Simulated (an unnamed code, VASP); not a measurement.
## One calculation of Rh, two programs

```
Rh
1.0
     2.65726    0.00000    0.00000
    -1.32863    2.30125    0.00000
     0.00000    0.00000    8.66688
Rh
4
Direct
  0.00000 0.00000 0.00000
  0.33333 0.66667 0.25000
  0.00000 0.00000 0.50000
  0.66667 0.33333 0.75000
```

Alike in both runs: functional LDA; k mesh 18 × 18 × 6; occupations gaussian, width 0.1 eV; no spin polarisation.

The unnamed code relaxed the structure, and its values are those at the end. VASP's run is a single point on that final structure, the one shown.

|  | VASP | unnamed code |
| --- | --- | --- |
| version | VASP 6.6.1 | unnamed code |
| potentials or method | VASP PAW LDA potentials, release 64 (Rh_pv), cutoff 520 eV | scalar-relativistic, plane waves, PAW |
| valence electrons in the cell | 60 | 68 |

```tsv
	VASP	unnamed code	unnamed code less VASP
gap on the k mesh at the Fermi level (eV)	none	none	-
pressure (GPa)	0.7	0.0	-0.73
```

LDA's correlation is that of Perdew and Zunger in VASP and of Perdew and Wang (1992) in the unnamed code. A gap of «none» marks a metal or a gap that the smearing closes. VASP's potentials hold 60 valence electrons a cell and the unnamed code's 68, so a difference there can come from the potentials and not from the codes.

Run times:

|  | unnamed code | VASP |
| --- | --- | --- |
| wall time | 30 s | not given |
| run on | 4 threads | 1 core |
| processor | Arm Neoverse N1 | Intel Xeon 6975P-C (Granite Rapids) |
| launch command | `dft run input.yaml --threads 4 --pin off --max-ram 8192MiB --backend cpu --events-out ev --progress --plain --runs-dir out` | `mpirun -np 1 vasp_std > vasp.out` |

Each run was timed once on a host shared with other jobs, which can slow it. The unnamed code's time covers its whole relaxation, of 4 steps. The unnamed code was a development build.
